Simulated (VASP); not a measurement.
Wanted: the native input for a VASP 6.6.1 run.

| Item | Value |
| --- | --- |
| Task | single point |
| Functional | PBEsol |
| Potentials or basis | VASP PAW PBE potentials, release 64 (Si, C) |
| Cutoff | 600 eV |
| k mesh | 10 × 10 × 10 |
| Occupations | gaussian, width 0.02 eV |
| Spin | no spin polarisation |
| Dipole correction | no |
| Further INCAR settings | ALGO = Normal; EDIFF = 1e-06; NBANDS = 11 |

The structure of SiC lies in POSCAR:

```
SiC
1.0
    0.0000000000      2.1110028153      2.1110028153
    2.1110028153      0.0000000000      2.1110028153
    2.1110028153      2.1110028153      0.0000000000
Si C
1 1
Direct
    0.0000000000      0.0000000000      0.0000000000
    0.2500000000      0.2500000000      0.2500000000
```

The input as run:

INCAR

```
  PREC = Accurate
  ENCUT = 600
  EDIFF = 1E-6
  ISMEAR = 0
  SIGMA = 0.02
  LREAL = F
  LASPH = T
  NELM = 120
  ALGO = Normal
  ISIF = 2
  LWAVE = F
  LCHARG = F
  GGA = PS
  NBANDS = 11
  GGA_COMPAT = F
```

KPOINTS

```
regular mesh
0
Gamma
  10 10 10
```

Potentials or basis: VASP PAW PBE potentials, release 64 (Si, C).

Command:

```console
$ cat potpaw_PBE.64/Si/POTCAR potpaw_PBE.64/C/POTCAR > POTCAR
$ mpirun -np 1 vasp_std > vasp.out
```

Results of the run:

```json
{
 "Pressure": "25.4 GPa",
 "Band gap on the k mesh": "1.14 eV (least direct gap 4.54 eV)"
}
```

Caveat: the cell stands under pressure; the PAW data sets were made with another functional, which shifts forces and pressure a little.

Run time: 6.2 s on 1 thread of Intel(R) Xeon(R) Platinum 8259CL CPU @ 2.50GHz (Skylake/Cascade Lake), with other jobs on the host, peak memory 0.13 GiB.
